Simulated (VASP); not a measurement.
# ZrC (Fm-3m) in VASP: elastic constants with PBE

Aim: the elastic constants of ZrC with PBE.

Everything below comes from runs of VASP 6.6.1. Logs are shortened: lines on timing, memory, paths and dates and some standing lists are left out, and cuts for length are marked.

## (1) The cell of the first run

The structure is cubic, space group Fm-3m (No. 225). Conventional cell: a = 4.709 Å, b = 4.709 Å, c = 4.709 Å, α = 90.00°, β = 90.00°, γ = 90.00°. Within 3.1 Å of Zr (site symmetry m-3m) lie 6 C at 2.35 Å. C (site symmetry m-3m) has 6 Zr at 2.35 Å within 3.1 Å.

## (2) Elastic constants, PBE

Contents of INCAR:

```
SYSTEM = ZrC
PREC     = Accurate       ! precision mode
ENCUT    = 600            ! plane-wave cutoff, eV
EDIFF    = 1E-8           ! SCF threshold, eV
ISMEAR   = -1             ! smearing method
SIGMA    = 0.15           ! smearing width, eV
LREAL    = .False.        ! projectors in reciprocal space
LASPH    = .True.         ! aspherical terms in the spheres
NELM     = 100            ! most SCF steps
ALGO     = Normal         ! electronic algorithm
ISIF     = 3              ! what is computed and relaxed
LWAVE    = .False.        ! write WAVECAR
LCHARG   = .True.         ! write CHGCAR
GGA      = PE             ! functional
NBANDS   = 15             ! bands
IBRION   = 6              ! ionic algorithm
NFREE    = 2            
POTIM    = 0.015          ! step
NSW      = 1              ! ionic steps
```

Contents of KPOINTS:

```
Automatic mesh
0
Gamma
  16 16 16
  0 0 0
```

Contents of POSCAR:

```
ZrC
1.0
    0.0000000000      2.3545050691      2.3545050691
    2.3545050691      0.0000000000      2.3545050691
    2.3545050691      2.3545050691      0.0000000000
Zr C
1 1
Direct
    0.5000000000      0.5000000000      0.5000000000
    0.0000000000      0.0000000000      0.0000000000
```

Potentials or basis: VASP PAW PBE potentials, release 64 (Zr_sv, C).

Run with:

```
> cat potpaw_PBE.64/Zr_sv/POTCAR potpaw_PBE.64/C/POTCAR > POTCAR
> mpirun -np 1 vasp_std > vasp.out
```

OUTCAR:

```text
SYSTEM = ZrC
   PREC = Accurate
   ENCUT = 600
   EDIFF = 1E-8
   ISMEAR = -1
   LREAL = .False.
   LASPH = .True.
   NELM = 100
   ISIF = 3
   GGA = PE
   IBRION = 6
   NFREE = 2
   POTIM = 0.015
   NSW = 1

 ion  position               nearest neighbor table
   1  0.500  0.500  0.500-   2 2.35   2 2.35   2 2.35   2 2.35   2 2.35   2 2.35
   2  0.000  0.000  0.000-   1 2.35   1 2.35   1 2.35   1 2.35   1 2.35   1 2.35

  LATTYP: Found a face centered cubic cell.
 ALAT       =     4.7090101382

  Lattice vectors:

 A1 = (   0.0000000000,   2.3545050691,   2.3545050691)
 A2 = (   2.3545050691,   0.0000000000,   2.3545050691)
 A3 = (   2.3545050691,   2.3545050691,   0.0000000000)

Analysis of symmetry for initial positions (statically):
=====================================================================
 Subroutine PRICEL returns:
 Original cell was already a primitive cell.

 Routine SETGRP: Setting up the symmetry group for a
 face centered cubic supercell.

 Subroutine GETGRP returns: Found 48 space group operations
 (whereof 48 operations were pure point group operations)
 out of a pool of 48 trial point group operations.

The static configuration has the point symmetry O_h .

Analysis of symmetry for dynamics (positions and initial velocities):
=====================================================================
 Subroutine PRICEL returns:
 Original cell was already a primitive cell.

 Routine SETGRP: Setting up the symmetry group for a
 face centered cubic supercell.

 Subroutine GETGRP returns: Found 48 space group operations
 (whereof 48 operations were pure point group operations)
 out of a pool of 48 trial point group operations.

The dynamic configuration has the point symmetry O_h .

 Subroutine INISYM returns: Found 48 space group operations
 (whereof 48 operations are pure point group operations),
 and found     1 'primitive' translations

----------------------------------------------------------------------------------------

                                     Primitive cell

  volume of cell :      26.1053

  direct lattice vectors                    reciprocal lattice vectors
     0.000000000  2.354505069  2.354505069    -0.212358855  0.212358855  0.212358855
     2.354505069  0.000000000  2.354505069     0.212358855 -0.212358855  0.212358855
     2.354505069  2.354505069  0.000000000     0.212358855  0.212358855 -0.212358855

  length of vectors
     3.329773001  3.329773001  3.329773001     0.367816326  0.367816326  0.367816326

  position of ions in fractional coordinates (direct lattice)
     0.500000000  0.500000000  0.500000000
     0.000000000  0.000000000  0.000000000

  ion indices of the primitive-cell ions
   primitive index   ion index
                 1           1
                 2           2

----------------------------------------------------------------------------------------

 KPOINTS: Automatic mesh

Automatic generation of k-mesh.
 Grid dimensions read from file:
 generate k-points for:   16   16   16

 Generating k-lattice:

  Cartesian coordinates                     Fractional coordinates (reciprocal lattice)
    -0.013272428  0.013272428  0.013272428     0.062500000  0.000000000  0.000000000
     0.013272428 -0.013272428  0.013272428     0.000000000  0.062500000  0.000000000
[... 108 lines left out ...]
------------------------ aborting loop because EDIFF is reached ----------------------------------------

  FORCE on cell =-STRESS in cart. coord.  units (eV):
  Direction    XX          YY          ZZ          XY          YZ          ZX
  --------------------------------------------------------------------------------------
  -------------------------------------------------------------------------------------
  Total        0.0270950      0.0270950      0.0270950      0.0000000     -0.0000000      0.0000000
  in kB        1.6629166      1.6629166      1.6629166      0.0000000     -0.0000000      0.0000000
  external PRESSURE =       1.6629166 kB  Pullay stress =       0.0000000 kB
[... 89 lines left out ...]
  FREE ENERGIE OF THE ION-ELECTRON SYSTEM (eV)
  ---------------------------------------------------
  free  energy   TOTEN  =       -19.4651012361 eV

  energy  without entropy=      -19.4405005637  energy(sigma->0) =      -19.45280090

[... ionic steps 4 to 14 ...]

--------------------------------------- Ionic step       15  -------------------------------------------

 number of electron      16.0000000 magnetization

------------------------ aborting loop because EDIFF is reached ----------------------------------------
[... 67 lines left out ...]
--------------------------------------- Ionic step       17  -------------------------------------------

 number of electron      16.0000000 magnetization

 Free energy of the ion-electron system (eV)
  ---------------------------------------------------
  ext. energy  EPLUGINS =         0.00000000
  ---------------------------------------------------
  free energy    TOTEN  =       -19.47364238 eV

  energy without entropy =      -19.44877008  energy(sigma->0) =      -19.46120623

 E-fermi :   9.5553     XC(G=0): -12.1064

 val. band max:        9.5443120820   @ k =   0.4375   0.4375   0.0000
 cond. band min:       9.5935192653   @ k =   0.0000   0.4375   0.3750
 fundamental gap:      0.0492071833
 Fermi energy:         9.5552821692

 k-point     1 :       0.0000    0.0000    0.0000
  band No.  band energies     occupation
      1     -38.5762      2.00000
      2     -16.2907      2.00000
      3     -16.2907      2.00000
      4     -16.2907      2.00000
      5      -1.7395      2.00000
      6      10.4424      0.00539
      7      10.4424      0.00539
      8      10.4734      0.00438
      9      10.6420      0.00143
     10      10.6806      0.00110
     11      10.6806      0.00110
     12      12.3464      0.00000
     13      12.3550      0.00000
     14      16.7927      0.00000
[... 401 lines left out ...]
      2     -16.3724      2.00000
      3     -16.3124      2.00000
      4     -16.2923      2.00000
      5      -1.5085      2.00000
      6       9.1511      1.87338
      7       9.3768      1.53342
      8       9.5144      1.13542
      9      10.7825      0.00056
     10      11.4011      0.00001
     11      11.4889      0.00001
     12      12.9668      0.00000
     13      13.8214      0.00000
     14      17.3013      0.00000
     15      20.6317      0.00000

 [... further k-points ...]
[... 5 lines left out ...]
  --------------------------------------------------------------------------------------
  -------------------------------------------------------------------------------------
  Total        0.0363402      0.0271677      0.0271677      0.0000000      0.0000000      0.0000000
  in kB        2.2303324      1.6673804      1.6673804      0.0000000      0.0000000      0.0000000
  external PRESSURE =       1.8550311 kB  Pullay stress =       0.0000000 kB
[... 17 lines left out ...]
  FREE ENERGIE OF THE ION-ELECTRON SYSTEM (eV)
  ---------------------------------------------------
  free  energy   TOTEN  =       -19.4736423794 eV

  energy  without entropy=      -19.4487700842  energy(sigma->0) =      -19.46120623

 INTERNAL STRAIN TENSORS FROM STRAINED CELLS
 ============================================

 INTERNAL STRAIN TENSOR FOR ION    1 for displacements in x,y,z  (eV/Angst):
          X           Y           Z          XY          YZ          ZX
  --------------------------------------------------------------------------------
  x     0.00000     0.00000    -0.00000     0.00000    -0.00000    -0.00000
  y    -0.00000    -0.00000     0.00000    -0.00000     0.00000    -0.00000
  z     0.00000    -0.00000     0.00000    -0.00000    -0.00000     0.00000

 INTERNAL STRAIN TENSORS FROM DISPLACED ATOMS
 ============================================

 INTERNAL STRAIN TENSOR FOR ION    1 for displacements in x,y,z  (eV/Angst):
          X           Y           Z          XY          YZ          ZX
  --------------------------------------------------------------------------------
  x     0.00000     0.00000     0.00000     0.00000     0.00000     0.00000
  y     0.00000     0.00000     0.00000     0.00000     0.00000     0.00000
  z     0.00000     0.00000     0.00000     0.00000     0.00000     0.00000

 INTERNAL STRAIN TENSOR FOR ION    2 for displacements in x,y,z  (eV/Angst):
          X           Y           Z          XY          YZ          ZX
  --------------------------------------------------------------------------------
  x     0.00000     0.00000     0.00000     0.00000     0.00000     0.00000
  y     0.00000     0.00000     0.00000     0.00000     0.00000     0.00000
  z     0.00000     0.00000     0.00000     0.00000     0.00000     0.00000

 Eigenvectors and eigenvalues of the dynamical matrix
 ----------------------------------------------------

   1 f  =   12.626109 THz    79.332182 2PiTHz  421.161659 cm-1    52.217367 meV
             X         Y         Z           dx          dy          dz
      2.354505  2.354505  2.354505     0.000000    0.341082    0.000000
      0.000000  0.000000  0.000000     0.000000   -0.940033    0.000000
[... 21 lines left out ...]
   6 f/i=    0.000179 THz     0.001123 2PiTHz    0.005964 cm-1     0.000739 meV
             X         Y         Z           dx          dy          dz
      2.354505  2.354505  2.354505     0.000000    0.000000    0.940033
      0.000000  0.000000  0.000000     0.000000    0.000000    0.341082

--------------------------------------------------------------------------------------------------------

 ELASTIC MODULI CONTR FROM IONIC RELAXATION (kBar)
 Direction    XX          YY          ZZ          XY          YZ          ZX
 --------------------------------------------------------------------------------
 XX           0.0000      0.0000      0.0000      0.0000      0.0000      0.0000
 YY           0.0000      0.0000      0.0000      0.0000      0.0000      0.0000
 ZZ           0.0000      0.0000      0.0000      0.0000      0.0000      0.0000
 XY           0.0000      0.0000      0.0000      0.0000      0.0000      0.0000
 YZ           0.0000      0.0000      0.0000      0.0000      0.0000      0.0000
 ZX           0.0000      0.0000      0.0000      0.0000      0.0000      0.0000
 --------------------------------------------------------------------------------

 TOTAL ELASTIC MODULI (kBar)
 Direction    XX          YY          ZZ          XY          YZ          ZX
 --------------------------------------------------------------------------------
 XX        4614.6048   1031.8457   1031.8457      0.0000      0.0000      0.0000
 YY        1031.8457   4614.6048   1031.8457     -0.0000      0.0000     -0.0000
 ZZ        1031.8457   1031.8457   4614.6048      0.0000     -0.0000      0.0000
 XY           0.0000     -0.0000      0.0000   1530.1355      0.0000     -0.0000
 YZ           0.0000      0.0000     -0.0000      0.0000   1530.1355      0.0000
 ZX           0.0000     -0.0000      0.0000     -0.0000      0.0000   1530.1355
 --------------------------------------------------------------------------------
```

Run time: 33 min. Hardware: 1 thread of Intel Xeon 6975P-C (Granite Rapids), shared host; peak memory 0.89 GiB.

What came out:

| Property | Result |
| --- | --- |
| Elastic constants C11, C12, C44 | 461, 103, 153 GPa |
| Voigt bulk modulus | 223 GPa |
| Highest phonon frequency at Γ | 421 cm⁻¹ |

Phonon frequencies in cm⁻¹ (negative: imaginary):
| q point | frequencies |
| --- | --- |
| (0.000, 0.000, 0.000) | 0 0 0 421 421 421 |

Elastic tensor in Voigt notation (GPa, in the Cartesian axes of the cell as first typed):
```
461 103 103   0   0   0
103 461 103   0   0   0
103 103 461   0   0   0
  0   0   0 153   0   0
  0   0   0   0 153   0
  0   0   0   0   0 153
```

Clamped-ion elastic tensor (GPa):
```
461 103 103   0   0   0
103 461 103   0   0   0
103 103 461   0   0   0
  0   0   0 153   0   0
  0   0   0   0 153   0
  0   0   0   0   0 153
```
